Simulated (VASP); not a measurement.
# Be3Mo (Pm-3m) in VASP: a series of runs

The runs below take Be3Mo through single point, with PBE.

Program: VASP 6.6.1. These are calculated values, not measurements. Logs are shortened: lines on timing, memory, paths and dates and some standing lists are left out, and cuts for length are marked.

### 1 The cell of the first run

The structure is cubic, space group Pm-3m (No. 221). Conventional cell: a = 3.428 Å, b = 3.428 Å, c = 3.428 Å, α = 90.00°, β = 90.00°, γ = 90.00°. Be (site symmetry 4/mmm) has 8 Be at 2.42 Å and 4 Mo at 2.42 Å within 3.2 Å. Within 3.2 Å of Mo (site symmetry m-3m) lie 12 Be at 2.42 Å.

### 2 Single point, PBE

INCAR reads:

```
SYSTEM = Be3Mo
PREC = Accurate
ENCUT = 600
EDIFF = 1E-6
ISMEAR = 0
SIGMA = 0.1
LREAL = .False.
LASPH = .True.
NELM = 120
ALGO = Normal
ISIF = 2
LWAVE = .False.
LCHARG = .True.
GGA = PE
LELF = .True.
LVHAR = .True.
NBANDS = 18
GGA_COMPAT = .False.
```

KPOINTS reads:

```
regular mesh
0
Gamma
  14 14 14
  0 0 0
```

POSCAR reads:

```
Be3Mo
1.0
    3.4282173241      0.0000000000      0.0000000000
    0.0000000000      3.4282173241      0.0000000000
    0.0000000000      0.0000000000      3.4282173241
Be Mo
3 1
Direct
    0.5000000000      0.5000000000      0.0000000000
    0.0000000000      0.5000000000      0.5000000000
    0.5000000000      0.0000000000      0.5000000000
    0.0000000000      0.0000000000      0.0000000000
```

Potentials or basis: VASP PAW PBE potentials, release 64 (Be, Mo_sv).

Run with:

```sh
cat potpaw_PBE.64/Be/POTCAR potpaw_PBE.64/Mo_sv/POTCAR > POTCAR
mpirun -np 1 vasp_std > vasp.out
```

OUTCAR:

```text
SYSTEM = Be3Mo
   PREC = Accurate
   ENCUT = 600
   EDIFF = 1E-6
   ISMEAR = 0
   LREAL = .False.
   LASPH = .True.
   NELM = 120
   ISIF = 2
   GGA = PE

 ion  position               nearest neighbor table
   1  0.500  0.500  0.000-   4 2.42   4 2.42   4 2.42   4 2.42
   2  0.000  0.500  0.500-   4 2.42   4 2.42   4 2.42   4 2.42
   3  0.500  0.000  0.500-   4 2.42   4 2.42   4 2.42   4 2.42
   4  0.000  0.000  0.000-   1 2.42   2 2.42   3 2.42   2 2.42   3 2.42   1 2.42   2 2.42   2 2.42
                             1 2.42   3 2.42   3 2.42   1 2.42

  LATTYP: Found a simple cubic cell.
 ALAT       =     3.4282173241

  Lattice vectors:

 A1 = (   3.4282173241,   0.0000000000,   0.0000000000)
 A2 = (   0.0000000000,   3.4282173241,   0.0000000000)
 A3 = (   0.0000000000,   0.0000000000,   3.4282173241)

Analysis of symmetry for initial positions (statically):
=====================================================================
 Subroutine PRICEL returns:
 Original cell was already a primitive cell.

 Routine SETGRP: Setting up the symmetry group for a
 simple cubic supercell.

 Subroutine GETGRP returns: Found 48 space group operations
 (whereof 48 operations were pure point group operations)
 out of a pool of 48 trial point group operations.

The static configuration has the point symmetry O_h .

Analysis of symmetry for dynamics (positions and initial velocities):
=====================================================================
 Subroutine PRICEL returns:
 Original cell was already a primitive cell.

 Routine SETGRP: Setting up the symmetry group for a
 simple cubic supercell.

 Subroutine GETGRP returns: Found 48 space group operations
 (whereof 48 operations were pure point group operations)
 out of a pool of 48 trial point group operations.

The dynamic configuration has the point symmetry O_h .

 Subroutine INISYM returns: Found 48 space group operations
 (whereof 48 operations are pure point group operations),
 and found     1 'primitive' translations

----------------------------------------------------------------------------------------

                                     Primitive cell

  volume of cell :      40.2907

  direct lattice vectors                    reciprocal lattice vectors
     3.428217324  0.000000000  0.000000000     0.291696793  0.000000000  0.000000000
     0.000000000  3.428217324  0.000000000     0.000000000  0.291696793  0.000000000
     0.000000000  0.000000000  3.428217324     0.000000000  0.000000000  0.291696793

  length of vectors
     3.428217324  3.428217324  3.428217324     0.291696793  0.291696793  0.291696793

  position of ions in fractional coordinates (direct lattice)
     0.500000000  0.500000000  0.000000000
     0.000000000  0.500000000  0.500000000
     0.500000000  0.000000000  0.500000000
     0.000000000  0.000000000  0.000000000

  ion indices of the primitive-cell ions
   primitive index   ion index
                 1           1
                 2           2
                 3           3
                 4           4

----------------------------------------------------------------------------------------

 KPOINTS: regular mesh

Automatic generation of k-mesh.
 Grid dimensions read from file:
 generate k-points for:   14   14   14

 Generating k-lattice:

  Cartesian coordinates                     Fractional coordinates (reciprocal lattice)
     0.020835485  0.000000000  0.000000000     0.071428571  0.000000000  0.000000000
     0.000000000  0.020835485  0.000000000     0.000000000  0.071428571  0.000000000
     0.000000000  0.000000000  0.020835485     0.000000000  0.000000000  0.071428571

  Length of vectors
     0.020835485  0.020835485  0.020835485

  Shift w.r.t. Gamma in fractional coordinates (k-lattice)
     0.000000000  0.000000000  0.000000000

 Subroutine IBZKPT returns following result:
 ===========================================

 Found    120 irreducible k-points:

 Following reciprocal coordinates:
            Coordinates               Weight
  0.000000  0.000000  0.000000      1.000000
  0.071429  0.000000  0.000000      6.000000
  0.142857  0.000000  0.000000      6.000000
  0.214286  0.000000  0.000000      6.000000
  0.285714  0.000000  0.000000      6.000000
  0.357143  0.000000  0.000000      6.000000
[... 16 lines left out ...]
  0.285714  0.214286  0.000000     24.000000
  0.357143  0.214286  0.000000     24.000000
 [... further k-points ...]
   k-points           NKPTS =    120   k-points in BZ     NKDIM =    120   number of bands    NBANDS=     18
   number of dos      NEDOS =    301   number of ions     NIONS =      4
   total plane-waves  NPLWV =  21952
   dimension x,y,z NGX =    28 NGY =   28 NGZ =   28
   dimension x,y,z NGXF=    56 NGYF=   56 NGZF=   56
   ions per type =               3   1
   NGX,Y,Z   is equivalent  to a cutoff of  13.58, 13.58, 13.58 a.u.
   NGXF,Y,Z  is equivalent  to a cutoff of  27.16, 27.16, 27.16 a.u.
 SYSTEM =  Be3Mo
   PREC   = accura    normal or accurate (medium, high low for compatibility)
   ISTART =      0    job   : 0-new  1-cont  2-samecut
   ICHARG =      2    charge: 1-file 2-atom 10-const
   ISPIN  =      1    spin polarized calculation?
   LNONCOLLINEAR =      F non collinear calculations
   LSORBIT =      F    spin-orbit coupling
   LASPH  =      T    aspherical Exc in radial PAW
   ENCUT  =  600.0 eV  44.10 Ry    6.64 a.u.   6.85  6.85  6.85*2*pi/ulx,y,z
   NELM   =    120;   NELMIN=  2; NELMDL= -5     # of ELM steps
   EDIFF  = 0.1E-05   stopping-criterion for ELM
   LREAL  =      F    real-space projection
   EDIFFG = 0.1E-04   stopping-criterion for IOM
   NSW    =      0    number of steps for IOM
   IBRION =     -1    ionic relax: 0-MD 1-quasi-New 2-CG
   NFREE  =      0    steps in history (QN), initial steepest desc. (CG)
   ISIF   =      2    stress and relaxation
   ISYM   =      2    0-nonsym 1-usesym 2-fastsym
   POTIM  = 0.5000    time-step for ionic-motion
   TEBEG  =    0.0;   TEEND  =   0.0 temperature during run
   PSTRESS=    0.0 pullay stress
   NELECT =      20.0000    total number of electrons
   NUPDOWN=      -1.0000    fix difference up-down
   EMIN   =  10.00;   EMAX   =-10.00  energy-range for DOS
   EFERMI =   0.00;   METHOD = LEGACY
   ISMEAR =     0;   SIGMA  =   0.10  broadening in eV -4-tet -1-fermi 0-gaus
   EFERMI_NEDOS =   21; number of points for ismear=-14 and -15
   IALGO  =     38    algorithm
   IMIX   =      4    mixing-type and parameters
     AMIX     =   0.40;   BMIX     =  1.00
     AMIX_MAG =   1.60;   BMIX_MAG =  1.00
  volume/ion in A,a.u.               =      10.07        67.97
  Fermi-wavevector in a.u.,A,eV,Ry     =   1.296233  2.449526 22.860789  1.680221
  Thomas-Fermi vector in A             =   2.427703
   LORBIT       =      0    0 simple, 1 ext, 2 COOP (PROOUT), +10 PAW based schemes
   GGA     = PE    functional components
   LHFCALC =     F    Hartree Fock is set to
   AEXX    =    0.0000 exact exchange contribution
   IVDW    =     0    specifies the selected vdW correction
   LEPSILON=     F    determine dielectric tensor
   LRPA    =     F    only Hartree local field effects (RPA)
 non-spin polarized calculation
 Gauss-broadening in eV      SIGMA  =   0.10
  energy-cutoff  :      600.00
  volume of cell :       40.29
 maximum number of plane-waves:      1376
 NGX is ok and might be reduce to    28

 number of electron      19.9999998 magnetization

 Free energy of the ion-electron system (eV)
  ---------------------------------------------------
  ext. energy  EPLUGINS =         0.00000000
  ---------------------------------------------------
  free energy    TOTEN  =       -23.07699979 eV

  energy without entropy =      -23.07447121  energy(sigma->0) =      -23.07573550

 E-fermi :   8.2897     XC(G=0): -11.5731

 val. band max:        8.2544849578   @ k =   0.5000   0.1429   0.0000
 cond. band min:       8.3171537045   @ k =   0.5000   0.4286   0.2143
 fundamental gap:      0.0626687466
 Fermi energy:         8.2896537396

 k-point     1 :       0.0000    0.0000    0.0000
  band No.  band energies     occupation
      1     -52.0915      2.00000
      2     -26.1936      2.00000
      3     -26.1936      2.00000
      4     -26.1936      2.00000
      5      -0.8028      2.00000
      6       5.3376      2.00000
[... 10 lines left out ...]
     17      15.7751      0.00000
     18      19.2210      0.00000

 k-point     2 :       0.0714    0.0000    0.0000
  band No.  band energies     occupation
      1     -52.0911      2.00000
      2     -26.1996      2.00000
      3     -26.1929      2.00000
      4     -26.1929      2.00000
      5      -0.7400      2.00000
      6       5.2879      2.00000
[... 10 lines left out ...]
     17      15.8748      0.00000
     18      19.1721      0.00000

 k-point     3 :       0.1429    0.0000    0.0000
  band No.  band energies     occupation
      1     -52.0902      2.00000
      2     -26.2166      2.00000
      3     -26.1910      2.00000
      4     -26.1910      2.00000
      5      -0.5542      2.00000
      6       5.0883      2.00000
[... 10 lines left out ...]
     17      16.1182      0.00000
     18      19.0866      0.00000

 k-point     4 :       0.2143    0.0000    0.0000
  band No.  band energies     occupation
      1     -52.0888      2.00000
      2     -26.2410      2.00000
      3     -26.1883      2.00000
      4     -26.1883      2.00000
      5      -0.2528      2.00000
      6       4.6659      2.00000
[... 10 lines left out ...]
     17      16.3054      0.00000
     18      19.3459      0.00000

 k-point     5 :       0.2857    0.0000    0.0000
  band No.  band energies     occupation
      1     -52.0872      2.00000
      2     -26.2679      2.00000
      3     -26.1853      2.00000
      4     -26.1853      2.00000
      5       0.1533      2.00000
      6       4.0539      2.00000
[... 10 lines left out ...]
     17      16.1434      0.00000
     18      19.8320      0.00000

 k-point     6 :       0.3571    0.0000    0.0000
  band No.  band energies     occupation
      1     -52.0858      2.00000
      2     -26.2921      2.00000
      3     -26.1826      2.00000
      4     -26.1826      2.00000
      5       0.6504      2.00000
      6       3.3509      2.00000
[... 10 lines left out ...]
     17      15.6461      0.00000
     18      19.6041      0.00000

 k-point     7 :       0.4286    0.0000    0.0000
  band No.  band energies     occupation
      1     -52.0849      2.00000
      2     -26.3088      2.00000
      3     -26.1807      2.00000
      4     -26.1807      2.00000
      5       1.2176      2.00000
      6       2.6403      2.00000
[... 10 lines left out ...]
     17      15.3855      0.00000
     18      19.6582      0.00000

 k-point     8 :       0.5000    0.0000    0.0000
  band No.  band energies     occupation
      1     -52.0845      2.00000
      2     -26.3148      2.00000
      3     -26.1800      2.00000
      4     -26.1800      2.00000
      5       1.6846      2.00000
      6       2.1227      2.00000
[... 10 lines left out ...]
     17      15.3684      0.00000
     18      19.6768      0.00000
[... 229 lines left out ...]
     17      16.9563      0.00000
     18      18.7815      0.00000

 k-point    20 :       0.4286    0.1429    0.0000
  band No.  band energies     occupation
      1     -52.0836      2.00000
      2     -26.3067      2.00000
      3     -26.2042      2.00000
      4     -26.1783      2.00000
      5       1.4213      2.00000
      6       2.7107      2.00000
[... 10 lines left out ...]
     17      16.7009      0.00000
     18      19.0276      0.00000

 k-point    21 :       0.5000    0.1429    0.0000
  band No.  band energies     occupation
      1     -52.0832      2.00000
      2     -26.3127      2.00000
      3     -26.2035      2.00000
      4     -26.1776      2.00000
      5       1.9668      2.00000
      6       2.1205      2.00000
[... 10 lines left out ...]
     17      16.5971      0.00000
     18      19.1202      0.00000

 k-point    22 :       0.2143    0.2143    0.0000
  band No.  band energies     occupation
      1     -52.0861      2.00000
      2     -26.2365      2.00000
      3     -26.2357      2.00000
      4     -26.1831      2.00000
      5       0.2718      2.00000
      6       4.4980      2.00000
[... 10 lines left out ...]
     17      17.1573      0.00000
     18      17.6955      0.00000

 k-point    23 :       0.2857    0.2143    0.0000
  band No.  band energies     occupation
      1     -52.0845      2.00000
      2     -26.2633      2.00000
      3     -26.2333      2.00000
      4     -26.1802      2.00000
      5       0.6518      2.00000
      6       4.0089      2.00000
[... 10 lines left out ...]
     17      17.3350      0.00000
     18      17.9687      0.00000

 k-point    24 :       0.3571    0.2143    0.0000
  band No.  band energies     occupation
      1     -52.0831      2.00000
      2     -26.2877      2.00000
      3     -26.2308      2.00000
      4     -26.1775      2.00000
      5       1.1097      2.00000
      6       3.4167      2.00000
[... 10 lines left out ...]
     17      17.7283      0.00000
     18      18.2823      0.00000

 [... further k-points ...]
[... 5 lines left out ...]
  --------------------------------------------------------------------------------------
  -------------------------------------------------------------------------------------
  Total        0.0692632      0.0692632      0.0692632      0.0000000     -0.0000000      0.0000000
  in kB        2.7542808      2.7542808      2.7542808      0.0000000     -0.0000000      0.0000000
  external PRESSURE =       2.7542808 kB  Pullay stress =       0.0000000 kB

 VOLUME and BASIS-vectors are now :
 -----------------------------------------------------------------------------
  energy-cutoff  :      600.00
  volume of cell :       40.29
      direct lattice vectors                 reciprocal lattice vectors
     3.428217324  0.000000000  0.000000000     0.291696793  0.000000000  0.000000000
     0.000000000  3.428217324  0.000000000     0.000000000  0.291696793  0.000000000
     0.000000000  0.000000000  3.428217324     0.000000000  0.000000000  0.291696793

 POSITION                                       TOTAL-FORCE (eV/Angst)
 -----------------------------------------------------------------------------------
      1.71411      1.71411      0.00000         0.000000      0.000000      0.000000
      0.00000      1.71411      1.71411         0.000000      0.000000      0.000000
      1.71411      0.00000      1.71411         0.000000      0.000000      0.000000
      0.00000      0.00000      0.00000         0.000000      0.000000      0.000000
 -----------------------------------------------------------------------------------
    total drift:                               -0.000000     -0.000000     -0.000000

  FREE ENERGIE OF THE ION-ELECTRON SYSTEM (eV)
  ---------------------------------------------------
  free  energy   TOTEN  =       -23.0769997878 eV

  energy  without entropy=      -23.0744712061  energy(sigma->0) =      -23.07573550
```

It took 61 s on 1 thread of Intel Xeon 8481C, shared host; peak memory 0.23 GiB.

Results:

* Free energy: -23.0770 eV
* Pressure: 0.3 GPa
* Band gap on the k mesh: zero (bands 10 and 11 overlap by 2.34 eV)

### 3 Single point, PBE

INCAR reads:

```
  PREC = Accurate
  ENCUT = 600
  EDIFF = 1E-6
  ISMEAR = 0
  SIGMA = 0.1
  LREAL = F
  LASPH = T
  NELM = 120
  ALGO = Normal
  ISIF = 2
  LWAVE = F
  LCHARG = T
  GGA = PE
  LELF = T
  LVHAR = T
  NBANDS = 18
  GGA_COMPAT = F
```

KPOINTS reads:

```
Automatic mesh
0
Gamma
  6 6 6
```

POSCAR is that of step 2.

Potentials or basis: VASP PAW PBE potentials, release 64 (Be, Mo_sv).

Run with:

```sh
cat potpaw_PBE.64/Be/POTCAR potpaw_PBE.64/Mo_sv/POTCAR > POTCAR
mpirun -np 1 vasp_std > vasp.out
```

OUTCAR:

```text
PREC = Accurate
   ENCUT = 600
   EDIFF = 1E-6
   ISMEAR = 0
   LREAL = F
   LASPH = T
   NELM = 120
   ISIF = 2
   GGA = PE

 ion  position               nearest neighbor table
   1  0.500  0.500  0.000-   4 2.42   4 2.42   4 2.42   4 2.42
   2  0.000  0.500  0.500-   4 2.42   4 2.42   4 2.42   4 2.42
   3  0.500  0.000  0.500-   4 2.42   4 2.42   4 2.42   4 2.42
   4  0.000  0.000  0.000-   1 2.42   2 2.42   3 2.42   2 2.42   3 2.42   1 2.42   2 2.42   2 2.42
                             1 2.42   3 2.42   3 2.42   1 2.42

[... 613 lines left out ...]
  Direction    XX          YY          ZZ          XY          YZ          ZX
  --------------------------------------------------------------------------------------
  -------------------------------------------------------------------------------------
  Total        0.0768128      0.0768128      0.0768128     -0.0000000      0.0000000      0.0000000
  in kB        3.0544917      3.0544917      3.0544917     -0.0000000      0.0000000      0.0000000
  external PRESSURE =       3.0544917 kB  Pullay stress =       0.0000000 kB

 VOLUME and BASIS-vectors are now :
 -----------------------------------------------------------------------------
  energy-cutoff  :      600.00
  volume of cell :       40.29
      direct lattice vectors                 reciprocal lattice vectors
     3.428217324  0.000000000  0.000000000     0.291696793  0.000000000  0.000000000
     0.000000000  3.428217324  0.000000000     0.000000000  0.291696793  0.000000000
     0.000000000  0.000000000  3.428217324     0.000000000  0.000000000  0.291696793

 POSITION                                       TOTAL-FORCE (eV/Angst)
 -----------------------------------------------------------------------------------
      1.71411      1.71411      0.00000         0.000000      0.000000      0.000000
      0.00000      1.71411      1.71411         0.000000      0.000000      0.000000
      1.71411      0.00000      1.71411         0.000000      0.000000      0.000000
      0.00000      0.00000      0.00000         0.000000      0.000000      0.000000
 -----------------------------------------------------------------------------------
    total drift:                               -0.000000     -0.000000     -0.000000

  FREE ENERGIE OF THE ION-ELECTRON SYSTEM (eV)
  ---------------------------------------------------
  free  energy   TOTEN  =       -23.0754439861 eV

  energy  without entropy=      -23.0682742428  energy(sigma->0) =      -23.07185911
```

Wall time 9.4 s (1 thread of Intel Xeon 8481C, shared host); peak memory 0.16 GiB.

What came out:

| Quantity | Value |
| --- | --- |
| Free energy | -23.0754 eV |
| Pressure | 0.3 GPa |
| Band gap on the k mesh | zero (bands 10 and 11 overlap by 2.21 eV) |

Levels at points of the mesh, in eV from the Fermi level:
```
           k point  band 6  band 7  band 8  band 9  band 10  band 11  band 12  band 13  band 14  band 15
(0.00, 0.00, 0.00)   -2.79   -2.79    0.06    0.06     0.06     0.66     0.66     0.66     6.82     7.64
(0.50, 0.00, 0.00)   -6.02   -2.88   -2.34   -2.34     0.86     1.77     4.13     4.13     5.70     6.74
(0.50, 0.50, 0.00)   -4.60   -2.82   -2.82   -1.51    -1.51     1.74     2.53     2.81     4.58     8.25
(0.50, 0.50, 0.50)   -3.63   -3.63   -3.42   -1.30    -1.30    -1.30     2.02     2.02     6.17     7.83
```

The gap in the log of VASP goes by the Fermi energy; the results here count the filled bands.